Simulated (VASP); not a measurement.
Write the native input for VASP 6.6.1 that does the following.

* Task: relaxation of shape and atoms at fixed volume
* Functional: PBE
* Potentials or basis: VASP PAW PBE potentials, release 64 (Li_sv, Ac, O)
* Cutoff: 600 eV
* k mesh: 8 × 8 × 8
* Occupations: gaussian, width 0.05 eV
* Spin: no spin polarisation
* Dipole correction: no
* Further INCAR settings: ALGO = Normal; EDIFF = 1e-07; IBRION = 2; EDIFFG = -0.01; NSW = 60; ISIF = 4

The structure of LiAcO2 lies in POSCAR:

```
LiAcO2
1.0
    1.8964929603      1.0949407210      5.1719502811
   -1.8964929603      1.0949407210      5.1719502811
    0.0000000000     -2.1898814425      5.1719502810
Li Ac O
1 1 2
Direct
    0.5000000000      0.5000000000      0.5000000000
    0.0000000000      0.0000000000      0.0000000000
    0.2524995587      0.2524995587      0.2524995587
    0.7475004413      0.7475004413      0.7475004413
```

One way to write it, as run:

INCAR

```
PREC     = Accurate       # precision mode
ENCUT    = 600            # plane-wave cutoff, eV
EDIFF    = 1E-7           # SCF threshold, eV
ISMEAR   = 0              # smearing method
SIGMA    = 0.05           # smearing width, eV
LREAL    = F              # projectors in reciprocal space
LASPH    = T              # aspherical terms in the spheres
NELM     = 100            # most SCF steps
ALGO     = Normal         # electronic algorithm
ISIF     = 4              # what is computed and relaxed
LWAVE    = F              # write WAVECAR
LCHARG   = F              # write CHGCAR
GGA      = PE             # functional
IBRION   = 2              # ionic algorithm
NSW      = 60             # ionic steps
EDIFFG   = -0.01          # ionic threshold
```

KPOINTS

```
regular mesh
0
Gamma
  8 8 8
```

Potentials or basis: VASP PAW PBE potentials, release 64 (Li_sv, Ac, O).

Launch:

```bash
$ cat potpaw_PBE.64/Li_sv/POTCAR potpaw_PBE.64/Ac/POTCAR potpaw_PBE.64/O/POTCAR > POTCAR
$ mpirun -np 1 vasp_std > vasp.out
```

Results of the run:

```json
{"Energy gained by relaxing": "0.0 meV/atom", "Ionic steps": "2", "Pressure after relaxing": "-0.4 GPa", "Largest force after relaxing": "0.006 eV/Å", "Band gap on the k mesh": "3.18 eV (least direct gap 3.91 eV)"}
```

Caveat: the cutoff is under 1.25 times the usual one of these potentials, so pressure, stress and relaxed cells hold a basis-set (Pulay) error; spin-orbit coupling is left out, which moves the levels of the heavy elements.

It took 2.1 min on 1 thread of Intel(R) Xeon(R) 6975P-C (Granite Rapids), on a shared host, peak memory 0.42 GiB.
